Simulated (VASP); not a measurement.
## Pt: relaxation of cell and atoms with PBE

The system is Pt.

```
Pt
1.0
     0.00000    1.98577    1.98577
     1.98577    0.00000    1.98577
     1.98577    1.98577    0.00000
Pt
1
Direct
  0.00000 0.00000 0.00000
```

```yaml
Program: VASP 6.6.1
Task: relaxation of cell and atoms
Functional: PBE
Potentials_or_basis: VASP PAW PBE potentials, release 64 (Pt)
Cutoff: 600 eV
k_mesh: 19 × 19 × 19
Occupations: fermi-dirac, width 0.1 eV
Spin: no spin polarisation
Dipole_correction: no
Further_INCAR_settings: ALGO = Normal; EDIFF = 1e-06; IBRION = 2; EDIFFG = -0.005; NSW = 60; ISIF = 3
```

* Relaxed volume: 15.64 Å³/atom
* Relaxed cell: a = 2.807 Å, b = 2.807 Å, c = 2.807 Å, α = 60.00°, β = 60.00°, γ = 60.00°
* Space group after relaxing (to 0.1 Å): Fm-3m (No. 225)
* Energy gained by relaxing: 0.0 meV/atom
* Ionic steps: 3
* Pressure after relaxing: 0.0 GPa
* Band gap on the k mesh: zero (bands 5 and 6 overlap by 2.07 eV)

Final structure:
```xyz
1
Lattice="0.0000 1.9848 1.9848 1.9848 0.0000 1.9848 1.9848 1.9848 0.0000" Properties=species:S:1:pos:R:3 pbc="T T T"
Pt    0.0000    0.0000    0.0000
```

Levels at points of the mesh, in eV from the Fermi level:
| k point | band 2 | band 3 | band 4 | band 5 | band 6 | band 7 | band 8 | band 9 |
| --- | --- | --- | --- | --- | --- | --- | --- | --- |
| (0.00, 0.00, 0.00) | -3.57 | -3.57 | -3.57 | -1.54 | -1.54 | 14.73 | 19.49 | 19.49 |

Run time: 80 s on 1 thread of AMD EPYC (Zen 3), with other jobs on the host, peak memory 0.14 GiB.

Caveat: spin-orbit coupling is left out, which moves the levels of the heavy elements.
